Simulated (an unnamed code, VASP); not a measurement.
One calculation of Ge2Sb2Te5, two programs

```
Ge Sb Te
1.0
     4.06500    0.00000    0.00000
    -2.03250    3.52039    0.00000
     0.00000    0.00000   18.99090
Ge Sb Te
2 2 5
Direct
  0.00000 0.00000 0.33147
  0.00000 0.00000 0.66853
  0.33333 0.66667 0.11216
  0.66667 0.33333 0.88784
  0.00000 0.00000 0.00000
  0.33333 0.66667 0.79136
  0.66667 0.33333 0.20864
  0.33333 0.66667 0.40975
  0.66667 0.33333 0.59025
```

Alike in both runs: task single point; functional PBE; k mesh 9 × 9 × 2; occupations gaussian, width 0.03 eV; no spin polarisation.

|  | VASP | unnamed code |
| --- | --- | --- |
| version | VASP 6.6.1 | unnamed code |
| potentials or method | VASP PAW PBE potentials, release 64 (Ge_d, Sb, Te) | scalar-relativistic, plane waves, PAW |
| plane-wave cutoff (eV) | 520 | 420 |
| valence electrons in the cell | 68 | 138 |

|  | VASP | unnamed code | unnamed code less VASP |
| --- | --- | --- | --- |
| gap on the k mesh at the Fermi level (eV) | none | none | - |
| pressure (GPa) | 2.5 | 2.4 | -0.03 |
| traceless stress, the component that is largest in VASP (GPa) | -2.18 | -2.20 | -0.017 |
| rms of the force components (eV/Å) | 0.060 | 0.049 | -0.0116 |

Atom by atom the forces differ by 0.012 eV/Å (rms over components). A gap of «none» marks a metal or a gap that the smearing closes. VASP's potentials hold 68 valence electrons a cell and the unnamed code's 138, so a difference there can come from the potentials and not from the codes.

Neither program's run includes spin-orbit coupling.

Run times:

- unnamed code: 24 s of wall time on 2 threads of an Arm Neoverse N1, started by `dft run input.yaml --threads 2 --pin off --max-ram 4096MiB --backend cpu --events-out ev --progress --plain --runs-dir out`.

Each run was timed once on a shared host, so it is rough. A run may also have computed things that aren't shown. The unnamed code was a development build.
